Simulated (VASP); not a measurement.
# TiSi18N24 (a cell with a defect) in VASP: a series of runs, part 2 of 2

VASP 6.6.1. The steps go on from the part before.

### 4 Single point, PBE

INCAR reads:

```
SYSTEM = TiSi18N24
ALGO     = Normal         ! electronic algorithm
EDIFF    = 1E-6           ! SCF threshold, eV
ENCUT    = 520            ! plane-wave cutoff, eV
GGA      = PE             ! functional
GGA_COMPAT= .FALSE.      
ISIF     = 2              ! what is computed and relaxed
ISMEAR   = -1             ! smearing method
ISYM     = -1           
LASPH    = .TRUE.         ! aspherical terms in the spheres
LCHARG   = .FALSE.        ! write CHGCAR
LREAL    = Auto         
LWAVE    = .FALSE.        ! write WAVECAR
NBANDS   = 129            ! bands
NELECT   = 202.0        
NELM     = 120            ! most SCF steps
PREC     = Accurate       ! precision mode
SIGMA    = 0.01           ! smearing width, eV
```

KPOINTS reads:

```
explicit points
1
Reciprocal
  0.25000000   0.25000000   0.25000000 1
```

POSCAR reads:

```
TiSi18N24
1.0
    7.6633883300      0.0000000000      0.0000000000
   -3.8316941700      6.6366889800      0.0000000000
    0.0000000000      0.0000000000      8.7784169900
Si N Ti
18 24 1
Direct
    0.2259276898      0.8247061172      0.2492427738
    0.4069944198      0.2318220734      0.0845087447
    0.8208314531      0.5897903325      0.0841152797
    0.1755785830      0.4059822614      0.2485252184
    0.5890512705      0.7644090322      0.2490844309
    0.7666873542      0.1717589906      0.0847242733
    0.2318074903      0.8263213805      0.5830536423
    0.4106425974      0.2360197991      0.4130351753
    0.8214254580      0.5895236332      0.4146328437
    0.1750079827      0.4192495698      0.5827614484
    0.5899488478      0.7608081402      0.5816553264
    0.7684296040      0.1709038955      0.4145485461
    0.2258353660      0.8245658364      0.9187124523
    0.4087691549      0.2369851902      0.7555129823
    0.8223795803      0.5876794907      0.7523484026
    0.1758629214      0.4066182713      0.9198278014
    0.5905890152      0.7663586489      0.9182860656
    0.7660439435      0.1716319694      0.7537565153
    0.3293267684      0.6672672191      0.2531707029
    0.6653493569      0.3297070281      0.0842763565
    0.9651803078      0.6649668251      0.2505537163
    0.2938679361      0.9697368702      0.0835862549
    0.6664925452      0.6973466760      0.0832162565
    0.3346723681      0.3049409135      0.2498105299
    0.0295496194      0.3273260215      0.0838514508
    0.6973699447      0.0260479285      0.2511923280
    0.3351252805      0.6734058223      0.5847481392
    0.6670259810      0.3285560023      0.4210279603
    0.9664392498      0.6752877848      0.5831444332
    0.2859997052      0.9720699613      0.4194887306
    0.6605873850      0.6892488127      0.4164891010
    0.3224582734      0.2964333579      0.5837306437
    0.0321900626      0.3202348349      0.4190461679
    0.7214517572      0.0265676153      0.5846705626
    0.3305190613      0.6680960963      0.9130897984
    0.6652302167      0.3286560522      0.7475137041
    0.9652432480      0.6635249916      0.9167820359
    0.2797345901      0.9721205890      0.7476902735
    0.6739194222      0.7023131586      0.7484627362
    0.3372832156      0.3084325642      0.9192189217
    0.0321356971      0.3170710585      0.7483039377
    0.6970605789      0.0273836849      0.9170221703
    0.0312136068      0.0353900869      0.6097520779
```

Potentials or basis: VASP PAW PBE potentials, release 64 (Si, N, Ti_sv).

Launch:

```sh
cat potpaw_PBE.64/Si/POTCAR potpaw_PBE.64/N/POTCAR potpaw_PBE.64/Ti_sv/POTCAR > POTCAR
mpirun -np 1 vasp_std > vasp.out
```

OUTCAR:

```text
SYSTEM = TiSi18N24
   EDIFF = 1E-6
   ENCUT = 520
   GGA = PE
   ISIF = 2
   ISMEAR = -1
   ISYM = -1
   LASPH = .TRUE.
   LREAL = Auto
   NELECT = 202.0
   NELM = 120
   PREC = Accurate

 ion  position               nearest neighbor table
   1  0.226  0.825  0.249-  19 1.74  22 1.74  21 1.75  30 1.79  13 2.90   7 2.93   4 3.03   5 3.04
                             9 3.06   3 3.06   2 3.07   8 3.09
   2  0.407  0.232  0.085-  20 1.73  24 1.74  22 1.74  40 1.75   8 2.88  14 2.89   3 2.98   6 3.01
                             4 3.06  16 3.06   1 3.07  13 3.07
   3  0.821  0.590  0.084-  20 1.74  21 1.75  23 1.75  37 1.75   9 2.90  15 2.91   2 2.98   6 3.02
                             1 3.06  13 3.06   5 3.07  17 3.07
   4  0.176  0.406  0.249-  24 1.74  25 1.74  19 1.74  33 1.78  16 2.89  10 2.94   5 2.98   1 3.03
                             2 3.06   8 3.06   6 3.08  12 3.08
   5  0.589  0.764  0.249-  19 1.74  23 1.74  26 1.75  31 1.76  17 2.90  11 2.92   4 2.98   1 3.04
                             3 3.07  12 3.07   6 3.07   9 3.08
   6  0.767  0.172  0.085-  20 1.73  26 1.75  25 1.75  42 1.76  12 2.90  18 2.91   2 3.01   3 3.02
                            17 3.07   5 3.07   4 3.08  16 3.09
   7  0.232  0.826  0.583-  27 1.71  30 1.74  38 1.75  29 1.77  43 2.73  10 2.93   1 2.93  13 2.95
                            11 3.03  15 3.11   8 3.11   9 3.11  14 3.13
   8  0.411  0.236  0.413-  28 1.72  24 1.73  30 1.75  32 1.80   2 2.88   9 2.95  14 3.01  12 3.02
                             4 3.06   1 3.09   7 3.11
   9  0.821  0.590  0.415-  21 1.73  28 1.74  31 1.75  29 1.77   3 2.90   8 2.95  15 2.96  12 3.03
[... 17 lines left out ...]
  18  0.766  0.172  0.754-  42 1.72  36 1.73  41 1.77  34 1.78   6 2.91  12 2.98  43 2.99  15 3.00
                            14 3.02  17 3.06  16 3.09  10 3.12  11 3.13
  19  0.329  0.667  0.253-   5 1.74   4 1.74   1 1.74
  20  0.665  0.330  0.084-   2 1.73   6 1.73   3 1.74
  21  0.965  0.665  0.251-   9 1.73   1 1.75   3 1.75
  22  0.294  0.970  0.084-  13 1.74   1 1.74   2 1.74
  23  0.666  0.697  0.083-  17 1.74   5 1.74   3 1.75
  24  0.335  0.305  0.250-   8 1.73   4 1.74   2 1.74
  25  0.030  0.327  0.084-  16 1.74   4 1.74   6 1.75
  26  0.697  0.026  0.251-  12 1.73   5 1.75   6 1.75
  27  0.335  0.673  0.585-  10 1.71   7 1.71  11 1.72
  28  0.667  0.329  0.421-   8 1.72  12 1.73   9 1.74
  29  0.966  0.675  0.583-   7 1.77   9 1.77  15 1.77
[... 182 lines left out ...]
   LRPA    =     F    only Hartree local field effects (RPA)
 non-spin polarized calculation
  energy-cutoff  :      520.00
  volume of cell :      446.47
 maximum number of plane-waves:     12026
 NGX is ok and might be reduce to    56
   NGX = 29   NGY = 29   NGZ = 33

 number of electron     202.0000009 magnetization

 Free energy of the ion-electron system (eV)
  ---------------------------------------------------
  ext. energy  EPLUGINS =         0.00000000
  ---------------------------------------------------
  free energy    TOTEN  =      -365.81722711 eV

  energy without entropy =     -365.80790337  energy(sigma->0) =     -365.81256524

 E-fermi :   9.3438     XC(G=0): -10.9209

 val. band max:        9.3166758264   @ k =   0.2500   0.2500   0.2500
 cond. band min:       9.3709249399   @ k =   0.2500   0.2500   0.2500
 fundamental gap:      0.0542491135
 Fermi energy:         9.3438003822

 k-point     1 :       0.2500    0.2500    0.2500
  band No.  band energies     occupation
      1     -48.6853      2.00000
      2     -25.5895      2.00000
      3     -24.8663      2.00000
      4     -24.5829      2.00000
      5     -10.7031      2.00000
      6     -10.2401      2.00000
[... 105 lines left out ...]
    112      12.4450      0.00000
    113      12.5379      0.00000
 [bands above 113 left out]

------------------------ aborting loop because EDIFF is reached ----------------------------------------

  FORCE on cell =-STRESS in cart. coord.  units (eV):
  Direction    XX          YY          ZZ          XY          YZ          ZX
  --------------------------------------------------------------------------------------
  -------------------------------------------------------------------------------------
  Total      -20.0822057    -15.6918685    -19.6848393      4.0472388      0.8917748      0.2744180
  in kB      -72.0665097    -56.3114533    -70.6405303     14.5238217      3.2002013      0.9847696
  external PRESSURE =     -66.3394978 kB  Pullay stress =       0.0000000 kB

 VOLUME and BASIS-vectors are now :
 -----------------------------------------------------------------------------
  energy-cutoff  :      520.00
  volume of cell :      446.47
      direct lattice vectors                 reciprocal lattice vectors
     7.663388330  0.000000000  0.000000000     0.130490582  0.075338772  0.000000000
    -3.831694170  6.636688980  0.000000000     0.000000000  0.150677545  0.000000000
     0.000000000  0.000000000  8.778416990     0.000000000  0.000000000  0.113915755

 POSITION                                       TOTAL-FORCE (eV/Angst)
 -----------------------------------------------------------------------------------
     -1.42865      5.47332      2.18796         0.007213      0.001542      0.001844
      2.23068      1.53853      0.74185         0.002203     -0.004946      0.002501
      4.03045      3.91426      0.73840        -0.002270     -0.000451     -0.004050
     -0.21007      2.69438      2.18166        -0.001191     -0.005306      0.002113
      1.58515      5.07315      2.18657        -0.004878     -0.004579     -0.011707
      5.21730      1.13991      0.74375         0.001498      0.003900      0.005833
[... 35 lines left out ...]
      5.23692      0.18174      8.05000        -0.009457      0.002534      0.006352
      0.10360      0.23487      5.35266        -0.084614     -0.050129      0.328106
 -----------------------------------------------------------------------------------
    total drift:                                0.006601     -0.013307     -0.006988

  FREE ENERGIE OF THE ION-ELECTRON SYSTEM (eV)
  ---------------------------------------------------
  free  energy   TOTEN  =      -365.8172271069 eV

  energy  without entropy=     -365.8079033669  energy(sigma->0) =     -365.81256524
```

stdout:

```text
POSCAR found type information on POSCAR SiN Ti
 POSCAR found :  3 types and      43 ions
 scaLAPACK will be used
 LDA part: xc-table for (Slater+PW92), standard interpolation
 POSCAR, INCAR and KPOINTS ok, starting setup
 FFT: planning ... GRIDC
 FFT: planning ... GRID_SOFT
 FFT: planning ... GRID
 WAVECAR not read
 entering main loop
 the old and the new charge density differ
 old charge density:   204.00000 new  202.00000
    0.509E+01
```

It took 4.6 min on 1 thread of Intel Xeon Platinum 8259CL at 2.50GHz (Skylake/Cascade Lake), shared host; peak memory 0.56 GiB.

What came out:

- Free energy: -365.8172 eV
- Largest force: 0.343 eV/Å

Forces in eV/Å, atoms in the order of the input:
```
Si   0.007  0.002  0.002
Si   0.002 -0.005  0.003
Si  -0.002  0.000 -0.004
Si  -0.001 -0.005  0.002
Si  -0.005 -0.005 -0.012
Si   0.001  0.004  0.006
Si  -0.004 -0.010 -0.021
Si   0.008 -0.023  0.016
Si  -0.010  0.005 -0.008
Si   0.016 -0.007 -0.022
Si   0.004  0.020 -0.036
Si   0.006  0.005 -0.001
Si   0.011 -0.006 -0.003
Si  -0.008 -0.003 -0.019
Si   0.012 -0.008 -0.015
Si   0.000  0.008 -0.009
Si   0.002  0.020 -0.013
Si  -0.017  0.010 -0.011
N    0.002 -0.009 -0.018
N   -0.002  0.006 -0.001
N   -0.007  0.010 -0.007
N    0.003  0.012 -0.009
N    0.008  0.003 -0.015
N   -0.011 -0.022  0.000
N   -0.005 -0.003 -0.004
N    0.010 -0.007 -0.005
N    0.013 -0.009  0.000
N    0.004  0.009 -0.005
N    0.016 -0.004 -0.016
N    0.057 -0.007 -0.022
N   -0.026 -0.043 -0.026
N    0.021  0.008 -0.015
N   -0.013  0.015 -0.016
N   -0.035  0.010 -0.001
N    0.014 -0.004 -0.017
N   -0.020  0.010  0.001
N    0.008 -0.006 -0.010
N   -0.010 -0.004 -0.001
N    0.054  0.082 -0.018
N   -0.005  0.011  0.008
N   -0.004 -0.015  0.006
N   -0.009  0.003  0.006
Ti  -0.085 -0.050  0.328
```

Caveat: the cell carries a net charge on a neutralising background, which shifts energy and pressure; the cell is charged against a uniform background, so pressure and absolute levels hang on convention.
